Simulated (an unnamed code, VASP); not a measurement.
# Two plane-wave programs on Al

```
Al
1.0
     2.73788    0.00000    0.00000
    -1.36894    2.37108    0.00000
     0.00000    0.00000    4.68908
Al
2
Cartesian
  1.3689 0.7904 3.5168
  0.0000 1.5807 1.1723
```

Change from the starting cell: strain -0.025 along x and y, +0.000 along z, atoms carried along.

Alike in both runs: task single point; functional r2SCAN; k mesh 24 × 24 × 14; occupations gaussian, width 0.15 eV; no spin polarisation.

|  | VASP | unnamed code |
| --- | --- | --- |
| version | VASP 6.6.1 | unnamed code |
| potentials or method | VASP PAW PBE potentials, release 64 (Al) | scalar-relativistic, plane waves, PAW |
| plane-wave cutoff (eV) | 520 | 500 |
| valence electrons in the cell | 6 | 6 |

```csv
,VASP,unnamed code,unnamed code less VASP
gap on the k mesh at the Fermi level (eV),none,none,-
pressure (GPa),5.0,5.3,+0.37
"traceless stress, the component that is largest in VASP (GPa)",-3.03,-3.04,-0.005
```

VASP's potentials were made for PBE, not for r2SCAN. A gap of «none» marks a metal or a gap that the smearing closes.

Run times:

- unnamed code: 15 s of wall time on 2 threads of an Intel Xeon at 2.5 GHz (Skylake/Cascade Lake), started by `dft run input.yaml --threads 2 --pin off --max-ram 5120MiB --backend cpu --events-out ev --progress --plain --runs-dir out`.

Each time is that of a single run on a host shared with other jobs, which can slow it. A time includes anything else that the run computed. The unnamed code was a development build. These times show the scale of the cost.
